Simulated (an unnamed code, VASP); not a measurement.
**One calculation of AlGa3N4, two programs**

INCAR

```
PREC = Accurate
ENCUT = 520
EDIFF = 1E-6
ISMEAR = 0
SIGMA = 0.02
LREAL = F
LASPH = T
NELM = 100
ALGO = Normal
ISIF = 2
LWAVE = F
LCHARG = F
GGA = PS
IBRION = 2
NSW = 50
EDIFFG = -0.01
```

KPOINTS

```
regular mesh
0
Gamma
  6 6 6
```

Contents of POSCAR:

```
AlGa3N4
1.0
    4.2812562205      0.0000000000      0.0000000000
    0.0000000000      4.2812562205      0.0000000000
    0.0000000000      0.0000000000      4.2812562205
Al Ga N
1 3 4
Direct
    0.0000000000      0.0000000000      0.0000000000
    0.5000000000      0.5000000000      0.0000000000
    0.5000000000      0.0000000000      0.5000000000
    0.0000000000      0.5000000000      0.5000000000
    0.7551302381      0.7551302381      0.2448697619
    0.7551302381      0.2448697619      0.7551302381
    0.2448697619      0.7551302381      0.7551302381
    0.2448697619      0.2448697619      0.2448697619
```

Input for the unnamed code:

```yaml
crystal:
  lattice:
    - [4.2812562205, 0.0, 0.0]
    - [0.0, 4.2812562205, 0.0]
    - [0.0, 0.0, 4.2812562205]
  atoms:
    - { symbol: Al, position: [0.0, 0.0, 0.0] }
    - { symbol: Ga, position: [0.5, 0.5, 0.0] }
    - { symbol: Ga, position: [0.5, 0.0, 0.5] }
    - { symbol: Ga, position: [0.0, 0.5, 0.5] }
    - { symbol: "N", position: [0.7551302381, 0.7551302381, 0.2448697619] }
    - { symbol: "N", position: [0.7551302381, 0.2448697619, 0.7551302381] }
    - { symbol: "N", position: [0.2448697619, 0.7551302381, 0.7551302381] }
    - { symbol: "N", position: [0.2448697619, 0.2448697619, 0.2448697619] }
basis:
  ecutwfc: 420
kpoints:
  mp_grid: { grid: [6, 6, 6] }
hamiltonian:
  xc: pbesol
scf:
  occupations: { method: gaussian, width: 0.02 }
output:
  forces: true
  stress: true
  eigenvalues: true
relax:
  adjacent_minimum: "off"
  f_tol: 0.01
  max_steps: 30
```

Alike in both runs: task relaxation of the atoms; functional PBEsol; k mesh 6 × 6 × 6; occupations gaussian, width 0.02 eV; no spin polarisation.

|  | VASP | unnamed code |
| --- | --- | --- |
| version | VASP 6.6.1 | unnamed code |
| potentials or method | VASP PAW PBE potentials, release 64 (Al, Ga_d, N) | scalar-relativistic, plane waves, PAW |
| plane-wave cutoff (eV) | 520 | 420 |
| valence electrons in the cell | 62 | 62 |

|  | VASP | unnamed code | unnamed code less VASP |
| --- | --- | --- | --- |
| gap on the k mesh at the Fermi level, each at its own relaxed structure (eV) | 3.21 | 3.19 | -0.024 |

VASP's potentials were made for PBE, not for PBEsol. The unnamed code's warnings: stress scf threshold loose.

Noted on VASP's run: the relaxation stopped at its first step, so nothing moved.

How long it took:

|  | unnamed code | VASP |
| --- | --- | --- |
| wall time | 3.6 s | not given |
| run on | 2 threads | 1 core |
| processor | Intel Xeon 6975P-C (Granite Rapids) | Intel Xeon 8259CL |
| launch command | `dft run input.yaml --threads 2 --pin off --max-ram 5120MiB --backend cpu --events-out ev --progress --plain --runs-dir out` | `mpirun -np 1 vasp_std > vasp.out` |

Each time is that of a single run on a shared host, so it is rough. The unnamed code's time covers its whole relaxation, of 3 steps. The unnamed code was a development build.
